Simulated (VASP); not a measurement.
A run of VASP 6.6.1 is set up as follows.

The input POSCAR:

```
Se
1.0
    4.3662000000      0.0000000000      0.0000000000
   -2.1831000000      3.7812401180      0.0000000000
    0.0000000000      0.0000000000      4.9536000000
Se
3
Direct
    0.7746000000      0.7746000000      0.0000000000
    0.0000000000      0.2254000000      0.6666666667
    0.2254000000      0.0000000000      0.3333333333
```

File INCAR.step1:

```
SYSTEM = Se
PREC = Accurate
ENCUT = 520
ISMEAR = -1
SIGMA = 0.05
LREAL = .FALSE.
LASPH = .TRUE.
NELM = 150
MAGMOM = 0 0 0 0 0 0 0 0 0
LSORBIT = .TRUE.
GGA_COMPAT = .FALSE.
NBANDS = 31
GGA = PE
ALGO = Normal
EDIFF = 1E-4
LWAVE = .TRUE.
LCHARG = .FALSE.
```

INCAR.step2

```
SYSTEM = Se
PREC = Accurate
ENCUT = 520
EDIFF = 1E-7
ISMEAR = -1
SIGMA = 0.05
LREAL = .FALSE.
LASPH = .TRUE.
NELM = 150
ALGO = Normal
ISIF = 2
LWAVE = .FALSE.
LCHARG = .FALSE.
MAGMOM = 0 0 0 0 0 0 0 0 0
LORBIT = 11
LSORBIT = .TRUE.
GGA_COMPAT = .FALSE.
LORBMOM = .TRUE.
METAGGA = R2SCAN
LMIXTAU = .TRUE.
NBANDS = 31
ISTART = 1
```

KPOINTS

```
regular mesh
0
G
  5 5 5
  0 0 0
```

Potentials or basis: VASP PAW PBE potentials, release 64 (Se).

Command:

```sh
$ cat potpaw_PBE.64/Se/POTCAR > POTCAR
$ cp INCAR.step1 INCAR
$ mpirun -np 1 vasp_ncl > vasp.out
$ cp INCAR.step2 INCAR
$ mpirun -np 1 vasp_ncl > vasp.out
```

**Question.** What does it give for the pressure?

**Answer.** 1.4 GPa.

**Question.** Estimate the net moment.

**Answer.** 0.00 μB per cell.

**Question.** Predict the largest force.

**Answer.** 0.071 eV/Å.

Stress tensor (GPa, compression positive):
```
1.09 0.00 0.00
0.00 1.09 0.00
0.00 0.00 1.98
```

Caveat: the PAW data sets were made with another functional, which shifts forces and pressure a little.

Timing: the r2SCAN single point with spin-orbit coupling behind this (3 atoms in its input) needed 4.9 min (wall time) on one MPI rank of Intel Xeon 6975P-C (Granite Rapids). The host was shared with other jobs, which can slow a run.
